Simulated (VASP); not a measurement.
BiTe3: single point with PBE

BiTe3:

```
Bi Te
1.0
     5.44495    0.00000    0.00000
     0.00000    5.44495    0.00000
     0.00000    0.00000    3.97389
Bi Te
1 3
Direct
  0.00000 0.00000 0.00000
  0.50000 0.50000 0.00000
  0.00000 0.50000 0.50000
  0.50000 0.00000 0.50000
```

The cell was generated, and may not be a known phase.

```json
{"Program": "VASP 6.6.1", "Task": "single point", "Functional": "PBE", "Potentials or basis": "VASP PAW PBE potentials, release 64 (Bi_d, Te)", "Cutoff": "500 eV", "k mesh": "4 × 4 × 4", "Occupations": "gaussian, width 0.2 eV", "Spin": "no spin polarisation", "Dipole correction": "no", "Further INCAR settings": "ALGO = Normal; EDIFF = 1e-06; NBANDS = 24"}
```

```json
{
 "Pressure": "-0.1 GPa",
 "Band gap on the k mesh": "zero (an odd number of electrons rules out a gap without spin polarisation)"
}
```

Stress tensor (GPa, compression positive):
```
 0.03  0.00  0.00
 0.00  0.03  0.00
 0.00  0.00 -0.38
```

Levels at points of the mesh, in eV from the Fermi level:
```csv
k point,band 14,band 15,band 16,band 17,band 18,band 19,band 20,band 21
"(0.00, 0.00, 0.00)",-2.52,-0.19,0.48,1.86,1.86,3.00,3.21,3.65
"(0.50, 0.00, 0.00)",-1.57,-1.51,-0.94,-0.06,0.94,2.12,2.16,3.32
"(0.50, 0.50, 0.00)",-1.01,-0.81,-0.81,-0.45,-0.40,0.45,0.45,0.58
"(0.00, 0.00, 0.50)",-3.12,-2.96,-1.63,-1.15,-0.53,-0.53,0.22,0.22
"(0.50, 0.00, 0.50)",-2.42,-2.27,-2.21,-1.29,1.11,1.17,1.82,2.38
"(0.50, 0.50, 0.50)",0.01,0.14,0.63,0.63,1.91,2.78,2.78,3.04
```

Run time: 76 s on 1 thread of Intel Xeon 8481C (shared host), peak memory 0.22 GiB.

Caveat: the k points lie up to 0.40 Å⁻¹ apart, too coarse for converged energies and pressures of a metal; spin-orbit coupling is left out, which moves the levels of the heavy elements; an odd number of electrons without spin polarisation forces a metal; a magnetic or distorted state may lie lower.
